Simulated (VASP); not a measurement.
# GaAs (R3m) in VASP: relaxation of the atoms with PBEsol

Aim: the relaxation of the atoms of GaAs with PBEsol.

Program: VASP 6.6.1. These are calculated values, not measurements. Logs are shortened: lines on timing, memory, paths and dates and some standing lists are left out, and cuts for length are marked.

## 1. The cell of the first run

Symmetry: R3m, No. 160, trigonal system. Conventional cell: a = 4.042 Å, b = 4.042 Å, c = 9.756 Å, α = 90.00°, β = 90.00°, γ = 120.00°. Ga (site symmetry 3m) has 4 As at 2.45 to 2.47 Å within 3.2 Å. As (site symmetry 3m) has 4 Ga at 2.45 to 2.47 Å within 3.2 Å.

## 2. Relaxation of the atoms, PBEsol (strained cell)

INCAR

```
  ALGO = Normal
  EDIFF = 1E-7
  EDIFFG = -0.002
  ENCUT = 450
  GGA = PS
  GGA_COMPAT = False
  IBRION = 2
  ISIF = 2
  ISMEAR = 0
  LASPH = True
  LCHARG = False
  LREAL = False
  LWAVE = False
  NELM = 120
  NELMIN = 4
  NSW = 60
  PREC = Accurate
  SIGMA = 0.02
```

KPOINTS

```
k-points
0
Gamma
  9 9 9
```

POSCAR

```
GaAs
1.0
   -0.0276843468      2.8301291532      2.8301291532
    2.8301291532     -0.0276843468      2.8301291532
    2.8301291532      2.8301291532     -0.0276843468
Ga As
1 1
Direct
   -0.0007278227     -0.0007278227     -0.0007278227
    0.2507278227      0.2507278227      0.2507278227
```

Potentials or basis: VASP PAW PBE potentials, release 64 (Ga_d, As).

On the command line:

```sh
$ cat potpaw_PBE.64/Ga_d/POTCAR potpaw_PBE.64/As/POTCAR > POTCAR
$ mpirun -np 1 vasp_std > vasp.out
```

OUTCAR:

```text
EDIFF = 1E-7
   EDIFFG = -0.002
   ENCUT = 450
   GGA = PS
   IBRION = 2
   ISIF = 2
   ISMEAR = 0
   LASPH = True
   LREAL = False
   NELM = 120
   NELMIN = 4
   NSW = 60
   PREC = Accurate

 ion  position               nearest neighbor table
   1  0.999  0.999  0.999-   2 2.45   2 2.47   2 2.47   2 2.47
   2  0.251  0.251  0.251-   1 2.45   1 2.47   1 2.47   1 2.47

  LATTYP: Found a trigonal (rhomboedric) cell.
 ALAT       =     4.0025027758
 COS(alpha) =     0.4901945389

  Lattice vectors:

 A1 = (  -0.0276843468,   2.8301291532,   2.8301291532)
 A2 = (   2.8301291532,  -0.0276843468,   2.8301291532)
 A3 = (   2.8301291532,   2.8301291532,  -0.0276843468)

Analysis of symmetry for initial positions (statically):
=====================================================================
 Subroutine PRICEL returns:
 Original cell was already a primitive cell.

 Routine SETGRP: Setting up the symmetry group for a
 trigonal (rhombohedral) supercell.

 Subroutine GETGRP returns: Found  6 space group operations
 (whereof  6 operations were pure point group operations)
 out of a pool of 12 trial point group operations.

The static configuration has the point symmetry C_3v.

Analysis of symmetry for dynamics (positions and initial velocities):
=====================================================================
 Subroutine PRICEL returns:
 Original cell was already a primitive cell.

 Routine SETGRP: Setting up the symmetry group for a
 trigonal (rhombohedral) supercell.

 Subroutine GETGRP returns: Found  6 space group operations
 (whereof  6 operations were pure point group operations)
 out of a pool of 12 trial point group operations.

The dynamic configuration has the point symmetry C_3v.

 Subroutine INISYM returns: Found  6 space group operations
 (whereof  6 operations are pure point group operations),
 and found     1 'primitive' translations

----------------------------------------------------------------------------------------

                                     Primitive cell

  volume of cell :      46.0018

  direct lattice vectors                    reciprocal lattice vectors
    -0.027684347  2.830129153  2.830129153    -0.174099002  0.175818864  0.175818864
     2.830129153 -0.027684347  2.830129153     0.175818864 -0.174099002  0.175818864
     2.830129153  2.830129153 -0.027684347     0.175818864  0.175818864 -0.174099002

  length of vectors
     4.002502776  4.002502776  4.002502776     0.303537490  0.303537490  0.303537490

  position of ions in fractional coordinates (direct lattice)
     0.999272177  0.999272177  0.999272177
     0.250727823  0.250727823  0.250727823

  ion indices of the primitive-cell ions
   primitive index   ion index
                 1           1
                 2           2

----------------------------------------------------------------------------------------

 KPOINTS: k-points

Automatic generation of k-mesh.
 Grid dimensions read from file:
 generate k-points for:    9    9    9

 Generating k-lattice:

  Cartesian coordinates                     Fractional coordinates (reciprocal lattice)
    -0.019344334  0.019535429  0.019535429     0.111111111  0.000000000  0.000000000
     0.019535429 -0.019344334  0.019535429     0.000000000  0.111111111  0.000000000
     0.019535429  0.019535429 -0.019344334     0.000000000  0.000000000  0.111111111

  Length of vectors
     0.033726388  0.033726388  0.033726388

  Shift w.r.t. Gamma in fractional coordinates (k-lattice)
     0.000000000  0.000000000  0.000000000

 Subroutine IBZKPT returns following result:
 ===========================================

 Found     85 irreducible k-points:

[... 51 lines left out ...]
   ISIF   =      2    stress and relaxation
   ISYM   =      2    0-nonsym 1-usesym 2-fastsym
   POTIM  = 0.5000    time-step for ionic-motion
   TEBEG  =    0.0;   TEEND  =   0.0 temperature during run
   PSTRESS=    0.0 pullay stress
   NELECT =      18.0000    total number of electrons
   NUPDOWN=      -1.0000    fix difference up-down
   EMIN   =  10.00;   EMAX   =-10.00  energy-range for DOS
   EFERMI =   0.00;   METHOD = LEGACY
   ISMEAR =     0;   SIGMA  =   0.02  broadening in eV -4-tet -1-fermi 0-gaus
   EFERMI_NEDOS =   21; number of points for ismear=-14 and -15
   IALGO  =     38    algorithm
   IMIX   =      4    mixing-type and parameters
     AMIX     =   0.40;   BMIX     =  1.00
     AMIX_MAG =   1.60;   BMIX_MAG =  1.00
  volume/ion in A,a.u.               =      23.00       155.22
  Fermi-wavevector in a.u.,A,eV,Ry     =   1.197404  2.262766 19.507718  1.433777
  Thomas-Fermi vector in A             =   2.333320
   LORBIT       =      0    0 simple, 1 ext, 2 COOP (PROOUT), +10 PAW based schemes
   GGA     = PS    functional components
   LHFCALC =     F    Hartree Fock is set to
   AEXX    =    0.0000 exact exchange contribution
   IVDW    =     0    specifies the selected vdW correction
   LEPSILON=     F    determine dielectric tensor
   LRPA    =     F    only Hartree local field effects (RPA)
 conjugate gradient relaxation of ions
 non-spin polarized calculation
 Gauss-broadening in eV      SIGMA  =   0.02
  energy-cutoff  :      450.00
  volume of cell :       46.00
 maximum number of plane-waves:      1014
   NGX = 13   NGY = 13   NGZ = 13

--------------------------------------- Ionic step        1  -------------------------------------------

 number of electron      17.9999998 magnetization

 Free energy of the ion-electron system (eV)
  ---------------------------------------------------
  ext. energy  EPLUGINS =         0.00000000
  ---------------------------------------------------
  free energy    TOTEN  =        -9.08582239 eV

  energy without entropy =       -9.08582239  energy(sigma->0) =       -9.08582239

------------------------ aborting loop because EDIFF is reached ----------------------------------------

  FORCE on cell =-STRESS in cart. coord.  units (eV):
  Direction    XX          YY          ZZ          XY          YZ          ZX
  --------------------------------------------------------------------------------------
  -------------------------------------------------------------------------------------
  Total       -0.2776623     -0.2776623     -0.2776623      0.1436348      0.1436348      0.1436348
  in kB       -9.6705857     -9.6705857     -9.6705857      5.0025972      5.0025972      5.0025972
  external PRESSURE =      -9.6705857 kB  Pullay stress =       0.0000000 kB

 VOLUME and BASIS-vectors are now :
 -----------------------------------------------------------------------------
  energy-cutoff  :      450.00
  volume of cell :       46.00
      direct lattice vectors                 reciprocal lattice vectors
    -0.027684347  2.830129153  2.830129153    -0.174099002  0.175818864  0.175818864
     2.830129153 -0.027684347  2.830129153     0.175818864 -0.174099002  0.175818864
     2.830129153  2.830129153 -0.027684347     0.175818864  0.175818864 -0.174099002

 POSITION                                       TOTAL-FORCE (eV/Angst)
 -----------------------------------------------------------------------------------
      5.62847      5.62847      5.62847         0.006057      0.006057      0.006057
      1.41224      1.41224      1.41224        -0.006057     -0.006057     -0.006057
 -----------------------------------------------------------------------------------
    total drift:                               -0.000189     -0.000189     -0.000189

  FREE ENERGIE OF THE ION-ELECTRON SYSTEM (eV)
  ---------------------------------------------------
  free  energy   TOTEN  =        -9.0858223876 eV

  energy  without entropy=       -9.0858223876  energy(sigma->0) =       -9.08582239

--------------------------------------- Ionic step        2  -------------------------------------------

 number of electron      17.9999998 magnetization

 Free energy of the ion-electron system (eV)
  ---------------------------------------------------
  ext. energy  EPLUGINS =         0.00000000
  ---------------------------------------------------
  free energy    TOTEN  =        -9.08582856 eV

  energy without entropy =       -9.08582856  energy(sigma->0) =       -9.08582856

 E-fermi :   3.8110     XC(G=0):  -9.6923

 val. band max:        3.7033705056   @ k =   0.0000   0.0000   0.0000
 cond. band min:       3.9574780133   @ k =   0.0000   0.0000   0.0000
 fundamental gap:      0.2541075077
 Fermi energy:         3.8109792566

 k-point     1 :       0.0000    0.0000    0.0000
  band No.  band energies     occupation
      1     -11.1064      2.00000
      2     -11.1062      2.00000
      3     -11.1062      2.00000
      4     -11.0307      2.00000
      5     -11.0307      2.00000
      6      -8.9866      2.00000
      7       3.6015      2.00000
      8       3.6015      2.00000
      9       3.7034      2.00000
     10       3.9575      0.00000
     11       7.2719      0.00000
     12       7.2719      0.00000
     13       7.4343      0.00000
[... 354 lines left out ...]
  band No.  band energies     occupation
      1     -11.2101      2.00000
      2     -11.0620      2.00000
      3     -11.0606      2.00000
      4     -11.0541      2.00000
      5     -11.0188      2.00000
      6      -6.6871      2.00000
      7      -2.9286      2.00000
      8       0.9979      2.00000
      9       1.1092      2.00000
     10       4.9649      0.00000
     11       5.4024      0.00000
     12      13.2005      0.00000
     13      13.2629      0.00000

 [... further k-points ...]
[... 5 lines left out ...]
  --------------------------------------------------------------------------------------
  -------------------------------------------------------------------------------------
  Total       -0.2730706     -0.2730706     -0.2730706      0.1478955      0.1478955      0.1478955
  in kB       -9.5106650     -9.5106650     -9.5106650      5.1509927      5.1509927      5.1509927
  external PRESSURE =      -9.5106650 kB  Pullay stress =       0.0000000 kB

 VOLUME and BASIS-vectors are now :
 -----------------------------------------------------------------------------
  energy-cutoff  :      450.00
  volume of cell :       46.00
      direct lattice vectors                 reciprocal lattice vectors
    -0.027684347  2.830129153  2.830129153    -0.174099002  0.175818864  0.175818864
     2.830129153 -0.027684347  2.830129153     0.175818864 -0.174099002  0.175818864
     2.830129153  2.830129153 -0.027684347     0.175818864  0.175818864 -0.174099002

 POSITION                                       TOTAL-FORCE (eV/Angst)
 -----------------------------------------------------------------------------------
      5.62877      5.62877      5.62877         0.000701      0.000701      0.000701
      1.41195      1.41195      1.41195        -0.000701     -0.000701     -0.000701
 -----------------------------------------------------------------------------------
    total drift:                               -0.000364     -0.000364     -0.000363

  FREE ENERGIE OF THE ION-ELECTRON SYSTEM (eV)
  ---------------------------------------------------
  free  energy   TOTEN  =        -9.0858285581 eV

  energy  without entropy=       -9.0858285581  energy(sigma->0) =       -9.08582856

 reached required accuracy - stopping structural energy minimisation
```

Run time: 71 s. Hardware: 1 thread of Oxide Virtual Turin-like, shared host; peak memory 0.16 GiB.

Results:

| Property | Result |
| --- | --- |
| Free energy | -9.0858 eV |
| Energy gained by relaxing | 0.0 meV/atom |
| Ionic steps | 2 |
| Pressure after relaxing | -1.0 GPa |
| Band gap on the k mesh | 0.25 eV |

Final structure:
```
Ga As
1.0
    -0.02768    2.83013    2.83013
     2.83013   -0.02768    2.83013
     2.83013    2.83013   -0.02768
Ga As
1 1
Direct
  0.99932 0.99932 0.99932
  0.25068 0.25068 0.25068
```

Caveat: the cell differs from its parent crystal (strained cell); semilocal functionals underestimate gaps, and a narrow one can read as zero; the PAW data sets were made with another functional, which shifts forces and pressure a little.
